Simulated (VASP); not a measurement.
# WSe2 in VASP: single point with PBEsol+D3(BJ)

Aim: the single point of WSe2 with PBEsol+D3(BJ).

All numbers are computed with VASP 6.6.1; they aren't measurements. Logs are shortened: lines on timing, memory, paths and dates and some standing lists are left out, and cuts for length are marked.

## 1. The cell of the first run

The cell holds a slab with vacuum, 3 atoms: a = 3.240 Å, b = 3.240 Å, c = 24.680 Å, α = 90.00°, β = 90.00°, γ = 120.00°.

## 2. Single point, PBEsol+D3(BJ)

INCAR reads:

```
ALGO = Normal ; DIPOL = 0.5 0.5 0.382
EDIFF = 1E-6 ; ENCUT = 400
GGA = PS ; GGA_COMPAT = False
IDIPOL = 3 ; ISIF = 2
ISMEAR = 0 ; IVDW = 12
LASPH = True ; LCHARG = False
LDIPOL = True ; LREAL = False
LWAVE = False ; NBANDS = 20
NELM = 120 ; NELMDL = -8
PREC = Accurate ; SIGMA = 0.04
```

KPOINTS reads:

```
k-points
0
Gamma
  12 12 1
```

POSCAR reads:

```
WSe2
1.0
    3.2404360809      0.0000000000      0.0000000000
   -1.6202180404      2.8062999654      0.0000000000
    0.0000000000      0.0000000000     24.6800000000
Se W
2 1
Direct
    0.6666666667      0.3333333333      0.3142675566
    0.6666666667      0.3333333333      0.4502569491
    0.3333333333      0.6666666667      0.3824605427
```

Potentials or basis: VASP PAW PBE potentials, release 64 (Se, W_sv).

The run is started by

```bash
> cat potpaw_PBE.64/Se/POTCAR potpaw_PBE.64/W_sv/POTCAR > POTCAR
> mpirun -np 1 vasp_std > vasp.out
```

OUTCAR:

```text
EDIFF = 1E-6
   ENCUT = 400
   GGA = PS
   ISIF = 2
   ISMEAR = 0
   IVDW = 12
   LASPH = True
   LREAL = False
   NELM = 120
   NELMDL = -8
   PREC = Accurate
 IVDW          = 12

 ion  position               nearest neighbor table
   1  0.667  0.333  0.314-   3 2.52   3 2.52   3 2.52
   2  0.667  0.333  0.450-   3 2.51   3 2.51   3 2.51
   3  0.333  0.667  0.382-   2 2.51   2 2.51   2 2.51   1 2.52   1 2.52   1 2.52

  LATTYP: Found a hexagonal cell.
 ALAT       =     3.2404360809
 C/A-ratio  =     7.6162588565

  Lattice vectors:

 A1 = (   3.2404360809,   0.0000000000,   0.0000000000)
 A2 = (  -1.6202180404,   2.8062999654,   0.0000000000)
 A3 = (   0.0000000000,   0.0000000000,  24.6800000000)

Analysis of symmetry for initial positions (statically):
=====================================================================
 Subroutine PRICEL returns:
 Original cell was already a primitive cell.

 Routine SETGRP: Setting up the symmetry group for a
 hexagonal supercell.

 Subroutine GETGRP returns: Found  6 space group operations
 (whereof  6 operations were pure point group operations)
 out of a pool of 24 trial point group operations.

The static configuration has the point symmetry C_3v.

Analysis of symmetry for dynamics (positions and initial velocities):
=====================================================================
 Subroutine PRICEL returns:
 Original cell was already a primitive cell.

 Routine SETGRP: Setting up the symmetry group for a
 hexagonal supercell.

 Subroutine GETGRP returns: Found  6 space group operations
 (whereof  6 operations were pure point group operations)
 out of a pool of 24 trial point group operations.

The dynamic configuration has the point symmetry C_3v.

 Subroutine INISYM returns: Found  6 space group operations
 (whereof  6 operations are pure point group operations),
 and found     1 'primitive' translations

----------------------------------------------------------------------------------------

                                     Primitive cell

  volume of cell :     224.4309

  direct lattice vectors                    reciprocal lattice vectors
     3.240436081  0.000000000  0.000000000     0.308600440  0.178170547  0.000000000
    -1.620218040  2.806299965  0.000000000     0.000000000  0.356341094  0.000000000
     0.000000000  0.000000000 24.680000000     0.000000000  0.000000000  0.040518639

  length of vectors
     3.240436081  3.240436081 24.680000000     0.356341094  0.356341094  0.040518639

[... 82 lines left out ...]
   ISIF   =      2    stress and relaxation
   ISYM   =      2    0-nonsym 1-usesym 2-fastsym
   POTIM  = 0.5000    time-step for ionic-motion
   TEBEG  =    0.0;   TEEND  =   0.0 temperature during run
   PSTRESS=    0.0 pullay stress
   NELECT =      26.0000    total number of electrons
   NUPDOWN=      -1.0000    fix difference up-down
   EMIN   =  10.00;   EMAX   =-10.00  energy-range for DOS
   EFERMI =   0.00;   METHOD = LEGACY
   ISMEAR =     0;   SIGMA  =   0.04  broadening in eV -4-tet -1-fermi 0-gaus
   EFERMI_NEDOS =   21; number of points for ismear=-14 and -15
   IALGO  =     38    algorithm
   IMIX   =      4    mixing-type and parameters
     AMIX     =   0.40;   BMIX     =  1.00
     AMIX_MAG =   1.60;   BMIX_MAG =  1.00
  volume/ion in A,a.u.               =      74.81       504.84
  Fermi-wavevector in a.u.,A,eV,Ry     =   0.798065  1.508125  8.665660  0.636908
  Thomas-Fermi vector in A             =   1.904904
   LORBIT       =      0    0 simple, 1 ext, 2 COOP (PROOUT), +10 PAW based schemes
   GGA     = PS    functional components
   LHFCALC =     F    Hartree Fock is set to
   AEXX    =    0.0000 exact exchange contribution
   IVDW    =    12    specifies the selected vdW correction
   LEPSILON=     F    determine dielectric tensor
   LRPA    =     F    only Hartree local field effects (RPA)
 non-spin polarized calculation
 Gauss-broadening in eV      SIGMA  =   0.04
  energy-cutoff  :      400.00
  volume of cell :      224.43
 maximum number of plane-waves:      4100
 NGX is ok and might be reduce to    24
   NGX = 11   NGY = 11   NGZ = 81

 dipolmoment           0.000000      0.000000     -0.000001 electrons x Angstroem

 number of electron      26.0000000 magnetization

 dipolmoment           0.000000      0.000000      0.000464 electrons x Angstroem

 Free energy of the ion-electron system (eV)
  ---------------------------------------------------
  ext. energy  EPLUGINS =         0.00000000
  ---------------------------------------------------
  free energy    TOTEN  =       -23.22341991 eV

  energy without entropy =      -23.22341991  energy(sigma->0) =      -23.22341991

 E-fermi :  -1.9406     XC(G=0):  -3.3169

 val. band max:       -2.1520584996   @ k =   0.3333   0.3333   0.0000
 cond. band min:      -0.4930932700   @ k =   0.1667   0.1667   0.0000
 fundamental gap:      1.6589652296
 Fermi energy:        -1.9406348788

 k-point     1 :       0.0000    0.0000    0.0000
  band No.  band energies     occupation
      1     -76.0553      2.00000
      2     -40.3454      2.00000
      3     -40.1639      2.00000
      4     -40.1639      2.00000
      5     -17.1602      2.00000
      6     -15.8515      2.00000
[... 426 lines left out ...]
     19       4.4763      0.00000
     20       6.5774      0.00000

------------------------ aborting loop because EDIFF is reached ----------------------------------------

 vacuum level on the upper side and lower side of the slab       (xc-potential included)        -0.008        -0.017

 Edisp (eV)   -0.87652

 E8    (eV) :    -0.6112

  FORCE on cell =-STRESS in cart. coord.  units (eV):
  Direction    XX          YY          ZZ          XY          YZ          ZX
  --------------------------------------------------------------------------------------
  -------------------------------------------------------------------------------------
  Total       0.19024     0.19024     0.34587     0.00000     0.00000     0.00000
  in kB       1.35806     1.35806     2.46912     0.00000     0.00000     0.00000
  external pressure =        1.73 kB  Pullay stress =        0.00 kB

 VOLUME and BASIS-vectors are now :
 -----------------------------------------------------------------------------
  energy-cutoff  :      400.00
  volume of cell :      224.43
      direct lattice vectors                 reciprocal lattice vectors
     3.240436081  0.000000000  0.000000000     0.308600440  0.178170547  0.000000000
    -1.620218040  2.806299965  0.000000000     0.000000000  0.356341094  0.000000000
     0.000000000  0.000000000 24.680000000     0.000000000  0.000000000  0.040518639

 POSITION                                       TOTAL-FORCE (eV/Angst)
 -----------------------------------------------------------------------------------
      1.62022      0.93543      7.75612         0.000000      0.000000     -0.037114
      1.62022      0.93543     11.11234         0.000000      0.000000      0.188193
     -0.00000      1.87087      9.43913        -0.000000      0.000000     -0.151078
 -----------------------------------------------------------------------------------
    total drift:                                0.000000     -0.000000     -0.000463

  FREE ENERGIE OF THE ION-ELECTRON SYSTEM (eV)
  ---------------------------------------------------
  free  energy   TOTEN  =       -24.0999381676 eV

  energy  without entropy=      -24.0999381676  energy(sigma->0) =      -24.09993817

 vacuum level on the upper side and lower side of the slab         2.952         2.943
```

stdout:

```text
POSCAR found type information on POSCAR SeW
 POSCAR found :  2 types and       3 ions
 scaLAPACK will be used
 -----------------------------------------------------------------------------
|                                                                             |
|                                                                             |
|     You enforced a specific xc type in the INCAR file but a different       |
|     I HOPE YOU KNOW WHAT YOU ARE DOING!                                     |
|                                                                             |
 -----------------------------------------------------------------------------

 LDA part: xc-table for (Slater+PW92), standard interpolation
 POSCAR, INCAR and KPOINTS ok, starting setup
 FFT: planning ... GRIDC
 FFT: planning ... GRID_SOFT
 FFT: planning ... GRID
 WAVECAR not read
 entering main loop
```

It took 2.1 min on 1 thread of Intel Xeon 8481C, shared host; peak memory 0.31 GiB.

Results:

| Item | Value |
| --- | --- |
| Free energy | -24.0999 eV |
| Largest force | 0.188 eV/Å |
| Band gap on the k mesh | 1.66 eV (least direct gap 1.80 eV) |
| Dispersion energy per atom | -0.292 eV |

Forces in eV/Å, atoms in the order of the input:
```
Se   0.000  0.000 -0.037
Se   0.000  0.000  0.188
W    0.000  0.000 -0.151
```

Caveat: the PAW data sets were made with another functional, which shifts forces and pressure a little; spin-orbit coupling is left out, which moves the levels of the heavy elements.
